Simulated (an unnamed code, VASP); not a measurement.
## PbI2 in VASP and in the unnamed code

The input INCAR:

```
ALGO = Normal ; EDIFF = 1E-6
ENCUT = 500 ; GGA = PS
GGA_COMPAT = F ; ISIF = 2
ISMEAR = -1 ; LASPH = T
LCHARG = T ; LELF = T
LREAL = F ; LVHAR = T
LWAVE = F ; NBANDS = 21
NELM = 120 ; PREC = Accurate
SIGMA = 0.05
```

KPOINTS

```
k-points
0
Gamma
  7 7 4
```

File POSCAR:

```
PbI2
1.0
    4.6443364061      0.0000000000      0.0000000000
   -2.3221682031      4.0221133114      0.0000000000
    0.0000000000      0.0000000000      7.1138386620
Pb I
1 2
Direct
    0.0000000000      0.0000000000      0.0000000000
    0.6666666667      0.3333333333      0.7350000000
    0.3333333333      0.6666666667      0.2650000000
```

Contents of input.yaml:

```yaml
crystal:
  lattice:
    - [4.6443364061, 0.0, 0.0]
    - [-2.3221682031, 4.0221133114, 0.0]
    - [0.0, 0.0, 7.113838662]
  atoms:
    - { symbol: Pb, position: [0.0, 0.0, 0.0] }
    - { symbol: I, position: [0.6666666667, 0.3333333333, 0.735] }
    - { symbol: I, position: [0.3333333333, 0.6666666667, 0.265] }
kpoints:
  mp_grid: { grid: [7, 7, 4] }
scf:
  occupations: { method: fermi_dirac, width: 0.05 }
hamiltonian:
  xc: pbesol
  pseudopotentials: { kind: all_electron, lapw: { basis_error: 0.001 } }
output:
  forces: true
  stress: true
  eigenvalues: true
```

Change from the starting cell: volume scaled by 1.06.

Alike in both runs: task single point; functional PBEsol; k mesh 7 × 7 × 4; occupations fermi-dirac, width 0.05 eV; no spin polarisation.

|  | VASP | unnamed code |
| --- | --- | --- |
| version | VASP 6.6.1 | unnamed code |
| potentials or method | VASP PAW PBE potentials, release 64 (Pb_d, I), cutoff 500 eV | all-electron LAPW, scalar-relativistic |

The unnamed code gave:

```
gap on the k mesh at the Fermi level (eV)                     : 2.16
least direct gap on the mesh (eV)                             : 2.16
pressure (GPa)                                                : -1.3
traceless stress, the component that is largest in VASP (GPa) : 0.09
rms of the force components (eV/Å)                            : 0.122
```

Task: Estimate VASP's values.

Result: gap on the k mesh at the Fermi level (eV): 2.16; least direct gap on the mesh (eV): 2.16; pressure (GPa): -1.4; traceless stress, the component that is largest in VASP (GPa): 0.09; rms of the force components (eV/Å): 0.121.

VASP's potentials were made for PBE, not for PBEsol. Atom by atom the forces differ by 0.000 eV/Å (rms over components). The unnamed code ran all-electron here, and VASP with PAW potentials.

Neither program's run includes spin-orbit coupling.

Cost of the runs:

|  | VASP | unnamed code |
| --- | --- | --- |
| wall time | not given | 5 s |
| run on | 1 core | 2 threads |
| processor | Intel Xeon Platinum 8488C (Sapphire Rapids) | Intel Xeon 6975P-C (Granite Rapids) |
| launch command | `mpirun -np 1 vasp_std > vasp.out` | `dft run input.yaml --threads 2 --pin off --max-ram 8192MiB --backend cpu --events-out ev --progress --plain --runs-dir out` |

Each run was timed once on a shared host, so it is rough. A run may also have computed things that aren't shown. The unnamed code was a development build.
